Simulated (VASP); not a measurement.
Set up this calculation in VASP 6.6.1, as the native input.

| Quantity | Value |
| --- | --- |
| Task | single point |
| Functional | PBE |
| Dispersion | D3(BJ) |
| Potentials or basis | VASP PAW PBE potentials, release 64 (O_h) |
| Cutoff | 1000 eV |
| k mesh | 1 × 1 × 1 |
| Occupations | fermi-dirac, width 0.05 eV |
| Spin | collinear spin, ferromagnetic start |
| Starting moments | [0.56, 0.56, 0.56, 0.56, 0.56, 0.56, 0.56, 0.56, 0.56, 0.56, 0.56, 0.56] μB |
| Dipole correction | no |
| Further INCAR settings | ALGO = Normal; EDIFF = 1e-06; NBANDS = 52 |

The structure of O lies in POSCAR:

```
O
1.0
    7.1569970000      0.0000000000      0.0000000000
    0.0000000000      7.1569970000      0.0000000000
    0.0000000000      0.0000000000      7.1569970000
O
12
Direct
    0.1093335655      0.1958642710      0.7431887983
   -0.0029621362      0.0914629418      0.6684367759
    0.4569793728      0.8668020959      0.1422803447
    0.6171722581      0.8195616122      0.1745564515
    0.5004333521      0.8447118254      0.6901218486
    0.4186672148      0.6953055870      0.7368313833
    0.0676261287      0.2885428064      0.2110661776
    0.0690233627      0.1225653720      0.2471707058
    0.5739977256      0.2197010841      0.7833732500
    0.7236694385      0.2180244033      0.8681015236
    0.8144756802      0.6717342483      0.7153000064
    0.7527598517      0.5927346344      0.5756185171
```

These files were run (other wordings do the same):

INCAR

```
SYSTEM = O
PREC = Accurate ; ENCUT = 1000
EDIFF = 1E-6 ; ISMEAR = -1
SIGMA = 0.05 ; LREAL = .FALSE.
LASPH = .TRUE. ; NELM = 200
ALGO = Normal ; ISIF = 2
LWAVE = .FALSE. ; LCHARG = .FALSE.
ISPIN = 2 ; MAGMOM = 0.56 0.56 0.56 0.56 0.56 0.56 0.56 0.56 0.56 0.56 0.56 0.56
LORBIT = 11 ; GGA = PE
IVDW = 12 ; NBANDS = 52
GGA_COMPAT = .FALSE.
```

KPOINTS

```
regular mesh
0
G
  1 1 1
  0 0 0
```

Potentials or basis: VASP PAW PBE potentials, release 64 (O_h).

Run with:

```console
$ cat potpaw_PBE.64/O_h/POTCAR > POTCAR
$ mpirun -np 1 vasp_gam > vasp.out
```

Results of the run:

- Pressure: -0.4 GPa
- Largest force: 2.880 eV/Å
- Net moment: 12.00 μB per cell
- Site moments: O +0.62, +0.63 (each value once) μB
- Valence electrons inside the program's atomic spheres: O 3.31, 3.28, 3.30 (each value once)
- Dispersion energy per atom: -0.024 eV

Caveat: the k points lie up to 0.88 Å⁻¹ apart, too coarse for converged energies, forces and pressures.

Wall time 2.3 min on 1 thread of Intel(R) Xeon(R) 6975P-C (Granite Rapids) (shared host), peak memory 1.2 GiB.
